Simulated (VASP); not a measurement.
# GaN (P6_3mc) in VASP: single point with LDA

Aim: the single point of GaN with LDA.

Program: VASP 6.6.1. These are calculated values, not measurements. Logs are shortened: lines on timing, memory, paths and dates and some standing lists are left out, and cuts for length are marked.

**1. The cell of the first run**

The structure is hexagonal, space group P6_3mc (No. 186). Conventional cell: a = 3.104 Å, b = 3.104 Å, c = 5.177 Å, α = 90.00°, β = 90.00°, γ = 120.00°. Within 2.5 Å of Ga (site symmetry 3m) lie 4 N at 1.91 to 1.93 Å. N (site symmetry 3m) has 4 Ga at 1.91 to 1.93 Å within 2.5 Å.

**2. Single point, LDA**

INCAR reads:

```
PREC     = Accurate       # precision mode
ENCUT    = 1330           # plane-wave cutoff, eV
EDIFF    = 1E-6           # SCF threshold, eV
ISMEAR   = 0              # smearing method
SIGMA    = 0.01           # smearing width, eV
LREAL    = False          # projectors in reciprocal space
LASPH    = True           # aspherical terms in the spheres
NELM     = 120            # most SCF steps
ALGO     = Normal         # electronic algorithm
ISIF     = 2              # what is computed and relaxed
LWAVE    = False          # write WAVECAR
LCHARG   = False          # write CHGCAR
GGA      = CA             # functional
NBANDS   = 26             # bands
GGA_COMPAT= False
```

KPOINTS reads:

```
regular mesh
0
Gamma
  8 8 5
```

POSCAR reads:

```
GaN
1.0
    3.1044710869      0.0000000000      0.0000000000
   -1.5522355434      2.6885508265      0.0000000000
    0.0000000000      0.0000000000      5.1765299657
Ga N
2 2
Direct
    0.3333333333      0.6666666667      0.0023042447
    0.6666666667      0.3333333333      0.5023042447
    0.3333333333      0.6666666667      0.3746957553
    0.6666666667      0.3333333333      0.8746957553
```

Potentials or basis: VASP PAW LDA potentials, release 64 (Ga_d, N_h).

Command:

```sh
> cat potpaw_LDA.64/Ga_d/POTCAR potpaw_LDA.64/N_h/POTCAR > POTCAR
> mpirun -np 1 vasp_std > vasp.out
```

OUTCAR:

```text
PREC = Accurate
   ENCUT = 1330
   EDIFF = 1E-6
   ISMEAR = 0
   LREAL = False
   LASPH = True
   NELM = 120
   ISIF = 2
   GGA = CA

 ion  position               nearest neighbor table
   1  0.333  0.667  0.002-   4 1.91   4 1.91   4 1.91   3 1.93
   2  0.667  0.333  0.502-   3 1.91   3 1.91   3 1.91   4 1.93
   3  0.333  0.667  0.375-   2 1.91   2 1.91   2 1.91   1 1.93
   4  0.667  0.333  0.875-   1 1.91   1 1.91   1 1.91   2 1.93

  LATTYP: Found a hexagonal cell.
 ALAT       =     3.1044710869
 C/A-ratio  =     1.6674434455

  Lattice vectors:

 A1 = (   3.1044710869,   0.0000000000,   0.0000000000)
 A2 = (  -1.5522355434,   2.6885508265,   0.0000000000)
 A3 = (   0.0000000000,   0.0000000000,   5.1765299657)

Analysis of symmetry for initial positions (statically):
=====================================================================
 Subroutine PRICEL returns:
 Original cell was already a primitive cell.

 Routine SETGRP: Setting up the symmetry group for a
 hexagonal supercell.

 Subroutine GETGRP returns: Found 12 space group operations
 (whereof  6 operations were pure point group operations)
 out of a pool of 24 trial point group operations.

The static configuration has the point symmetry C_3v.
 The point group associated with its full space group is C_6v.

Analysis of symmetry for dynamics (positions and initial velocities):
=====================================================================
 Subroutine PRICEL returns:
 Original cell was already a primitive cell.

 Routine SETGRP: Setting up the symmetry group for a
 hexagonal supercell.

 Subroutine GETGRP returns: Found 12 space group operations
 (whereof  6 operations were pure point group operations)
 out of a pool of 24 trial point group operations.

The dynamic configuration has the point symmetry C_3v.
 The point group associated with its full space group is C_6v.

 Subroutine INISYM returns: Found 12 space group operations
 (whereof  6 operations are pure point group operations),
 and found     1 'primitive' translations

----------------------------------------------------------------------------------------

                                     Primitive cell

  volume of cell :      43.2061

  direct lattice vectors                    reciprocal lattice vectors
     3.104471087  0.000000000  0.000000000     0.322116062  0.185973795  0.000000000
    -1.552235543  2.688550827  0.000000000     0.000000000  0.371947590  0.000000000
     0.000000000  0.000000000  5.176529966     0.000000000  0.000000000  0.193179602

  length of vectors
     3.104471087  3.104471087  5.176529966     0.371947590  0.371947590  0.193179602

  position of ions in fractional coordinates (direct lattice)
     0.333333333  0.666666667  0.002304245
     0.666666667  0.333333333  0.502304245
     0.333333333  0.666666667  0.374695755
     0.666666667  0.333333333  0.874695755

  ion indices of the primitive-cell ions
   primitive index   ion index
                 1           1
                 2           2
                 3           3
                 4           4

----------------------------------------------------------------------------------------

 KPOINTS: regular mesh

Automatic generation of k-mesh.
 Grid dimensions read from file:
 generate k-points for:    8    8    5

 Generating k-lattice:

  Cartesian coordinates                     Fractional coordinates (reciprocal lattice)
     0.040264508  0.023246724  0.000000000     0.125000000  0.000000000  0.000000000
     0.000000000  0.046493449  0.000000000     0.000000000  0.125000000  0.000000000
     0.000000000  0.000000000  0.038635920     0.000000000  0.000000000  0.200000000

  Length of vectors
     0.046493449  0.046493449  0.038635920

  Shift w.r.t. Gamma in fractional coordinates (k-lattice)
     0.000000000  0.000000000  0.000000000

 Subroutine IBZKPT returns following result:
 ===========================================

 Found     30 irreducible k-points:

 Following reciprocal coordinates:
            Coordinates               Weight
  0.000000  0.000000  0.000000      1.000000
  0.125000 -0.000000  0.000000      6.000000
  0.250000 -0.000000  0.000000      6.000000
  0.375000  0.000000  0.000000      6.000000
  0.500000 -0.000000  0.000000      3.000000
  0.125000  0.125000  0.000000      6.000000
[... 16 lines left out ...]
  0.250000 -0.000000  0.400000     12.000000
  0.375000  0.000000  0.400000     12.000000
 [... further k-points ...]
   k-points           NKPTS =     30   k-points in BZ     NKDIM =     30   number of bands    NBANDS=     26
   number of dos      NEDOS =    301   number of ions     NIONS =      4
   total plane-waves  NPLWV = 102400
   dimension x,y,z NGX =    40 NGY =   40 NGZ =   64
   dimension x,y,z NGXF=    80 NGYF=   80 NGZF=  128
   ions per type =               2   2
   NGX,Y,Z   is equivalent  to a cutoff of  21.42, 21.42, 20.55 a.u.
   NGXF,Y,Z  is equivalent  to a cutoff of  42.84, 42.84, 41.11 a.u.
 SYSTEM =  unknown system
   PREC   = accura    normal or accurate (medium, high low for compatibility)
   ISTART =      0    job   : 0-new  1-cont  2-samecut
   ICHARG =      2    charge: 1-file 2-atom 10-const
   ISPIN  =      1    spin polarized calculation?
   LNONCOLLINEAR =      F non collinear calculations
   LSORBIT =      F    spin-orbit coupling
   LASPH  =      T    aspherical Exc in radial PAW
   ENCUT  = 1330.0 eV  97.75 Ry    9.89 a.u.   9.23  9.23 15.39*2*pi/ulx,y,z
   NELM   =    120;   NELMIN=  2; NELMDL= -5     # of ELM steps
   EDIFF  = 0.1E-05   stopping-criterion for ELM
   LREAL  =      F    real-space projection
[... 7 lines left out ...]
   TEBEG  =    0.0;   TEEND  =   0.0 temperature during run
   PSTRESS=    0.0 pullay stress
   NELECT =      36.0000    total number of electrons
   NUPDOWN=      -1.0000    fix difference up-down
   EMIN   =  10.00;   EMAX   =-10.00  energy-range for DOS
   EFERMI =   0.00;   METHOD = LEGACY
   ISMEAR =     0;   SIGMA  =   0.01  broadening in eV -4-tet -1-fermi 0-gaus
   EFERMI_NEDOS =   21; number of points for ismear=-14 and -15
   IALGO  =     38    algorithm
   IMIX   =      4    mixing-type and parameters
     AMIX     =   0.40;   BMIX     =  1.00
     AMIX_MAG =   1.60;   BMIX_MAG =  1.00
  volume/ion in A,a.u.               =      10.80        72.89
  Fermi-wavevector in a.u.,A,eV,Ry     =   1.540497  2.911117 32.288399  2.373130
  Thomas-Fermi vector in A             =   2.646576
   LORBIT       =      0    0 simple, 1 ext, 2 COOP (PROOUT), +10 PAW based schemes
   GGA     = CA    functional components
   LHFCALC =     F    Hartree Fock is set to
   AEXX    =    0.0000 exact exchange contribution
   IVDW    =     0    specifies the selected vdW correction
   LEPSILON=     F    determine dielectric tensor
   LRPA    =     F    only Hartree local field effects (RPA)
 non-spin polarized calculation
 Gauss-broadening in eV      SIGMA  =   0.01
  energy-cutoff  :     1330.00
  volume of cell :       43.21
 maximum number of plane-waves:      4788
 NGX is ok and might be reduce to    40

 number of electron      36.0000002 magnetization

 Free energy of the ion-electron system (eV)
  ---------------------------------------------------
  ext. energy  EPLUGINS =         0.00000000
  ---------------------------------------------------
  free energy    TOTEN  =       -27.87948454 eV

  energy without entropy =      -27.87948454  energy(sigma->0) =      -27.87948454

 E-fermi :   6.1655     XC(G=0): -12.4403

 val. band max:        6.0841488959   @ k =   0.0000   0.0000   0.0000
 cond. band min:       8.2794379348   @ k =   0.0000   0.0000   0.0000
 fundamental gap:      2.1952890389
 Fermi energy:         6.1654724979

 k-point     1 :       0.0000    0.0000    0.0000
  band No.  band energies     occupation
      1     -10.3168      2.00000
      2      -9.2669      2.00000
      3      -7.5984      2.00000
      4      -7.5707      2.00000
      5      -7.5707      2.00000
      6      -7.5020      2.00000
[... 18 lines left out ...]
     25      18.1315      0.00000
     26      18.1315      0.00000

 k-point     2 :       0.1250   -0.0000    0.0000
  band No.  band energies     occupation
      1     -10.1439      2.00000
      2      -9.2205      2.00000
      3      -7.5759      2.00000
      4      -7.5446      2.00000
      5      -7.5277      2.00000
      6      -7.4805      2.00000
[... 18 lines left out ...]
     25      17.4790      0.00000
     26      18.4476      0.00000

 k-point     3 :       0.2500   -0.0000    0.0000
  band No.  band energies     occupation
      1      -9.7331      2.00000
      2      -9.1329      2.00000
      3      -7.5296      2.00000
      4      -7.4982      2.00000
      5      -7.4372      2.00000
      6      -7.3789      2.00000
[... 18 lines left out ...]
     25      17.7181      0.00000
     26      18.7379      0.00000

 k-point     4 :       0.3750    0.0000    0.0000
  band No.  band energies     occupation
      1      -9.3778      2.00000
      2      -9.0774      2.00000
      3      -7.5166      2.00000
      4      -7.4806      2.00000
      5      -7.3895      2.00000
      6      -7.3253      2.00000
[... 18 lines left out ...]
     25      18.1682      0.00000
     26      19.4492      0.00000
[... 496 lines left out ...]
      1      -9.7392      2.00000
      2      -9.4389      2.00000
      3      -7.5406      2.00000
      4      -7.5250      2.00000
      5      -7.5178      2.00000
      6      -7.5005      2.00000
[... 18 lines left out ...]
     25      16.9869      0.00000
     26      17.5036      0.00000

 k-point    23 :       0.2500   -0.0000    0.4000
  band No.  band energies     occupation
      1      -9.4426      2.00000
      2      -9.2532      2.00000
      3      -7.5146      2.00000
      4      -7.4849      2.00000
      5      -7.4588      2.00000
      6      -7.4218      2.00000
[... 18 lines left out ...]
     25      17.6648      0.00000
     26      18.3095      0.00000

 k-point    24 :       0.3750    0.0000    0.4000
  band No.  band energies     occupation
      1      -9.2171      2.00000
      2      -9.1244      2.00000
      3      -7.5256      2.00000
      4      -7.4873      2.00000
      5      -7.4138      2.00000
      6      -7.3554      2.00000
[... 18 lines left out ...]
     25      17.8859      0.00000
     26      18.9150      0.00000

 [... further k-points ...]
[... 5 lines left out ...]
  --------------------------------------------------------------------------------------
  -------------------------------------------------------------------------------------
  Total        2.2684486      2.2684486      0.2999062      0.0000000      0.0000000      0.0000000
  in kB       84.1191586     84.1191586     11.1211956      0.0000000      0.0000000      0.0000000
  external PRESSURE =      59.7865043 kB  Pullay stress =       0.0000000 kB

 VOLUME and BASIS-vectors are now :
 -----------------------------------------------------------------------------
  energy-cutoff  :     1330.00
  volume of cell :       43.21
      direct lattice vectors                 reciprocal lattice vectors
     3.104471087  0.000000000  0.000000000     0.322116062  0.185973795  0.000000000
    -1.552235543  2.688550827  0.000000000     0.000000000  0.371947590  0.000000000
     0.000000000  0.000000000  5.176529966     0.000000000  0.000000000  0.193179602

 POSITION                                       TOTAL-FORCE (eV/Angst)
 -----------------------------------------------------------------------------------
     -0.00000      1.79237      0.01193        -0.000000     -0.000000      0.006702
      1.55224      0.89618      2.60019         0.000000      0.000000      0.006702
     -0.00000      1.79237      1.93962         0.000000     -0.000000     -0.006702
      1.55224      0.89618      4.52789        -0.000000     -0.000000     -0.006702
 -----------------------------------------------------------------------------------
    total drift:                               -0.000000      0.000000     -0.000309

  FREE ENERGIE OF THE ION-ELECTRON SYSTEM (eV)
  ---------------------------------------------------
  free  energy   TOTEN  =       -27.8794845379 eV

  energy  without entropy=      -27.8794845379  energy(sigma->0) =      -27.87948454
```

Wall time 4.4 min (1 thread of AMD EPYC 7R43 (Zen 3), shared host); peak memory 0.29 GiB.

Results:

```yaml
Free_energy: -27.8795 eV
Pressure: 6.0 GPa
Largest_force: 0.007 eV/Å
Band_gap_on_the_k_mesh: 2.20 eV
```

Forces on the atoms (eV/Å):
```
Ga   0.000  0.000  0.007
Ga   0.000  0.000  0.007
N    0.000  0.000 -0.007
N    0.000  0.000 -0.007
```

Stress tensor (GPa, compression positive):
```
8.41 0.00 0.00
0.00 8.41 0.00
0.00 0.00 1.11
```

Levels at points of the mesh, in eV from the valence-band top:
| k point | band 14 | band 15 | band 16 | band 17 | band 18 | band 19 | band 20 | band 21 | band 22 | band 23 |
| --- | --- | --- | --- | --- | --- | --- | --- | --- | --- | --- |
| (0.00, 0.00, 0.00) | -1.05 | -1.05 | -0.21 | 0.00 | 0.00 | 2.20 | 4.75 | 9.11 | 10.20 | 10.20 |
| (0.50, 0.00, 0.00) | -5.64 | -4.60 | -2.91 | -2.52 | -1.10 | 5.18 | 5.63 | 5.93 | 8.78 | 10.36 |

Caveat: the stress differs along the axes, from 1 to 8 GPa.
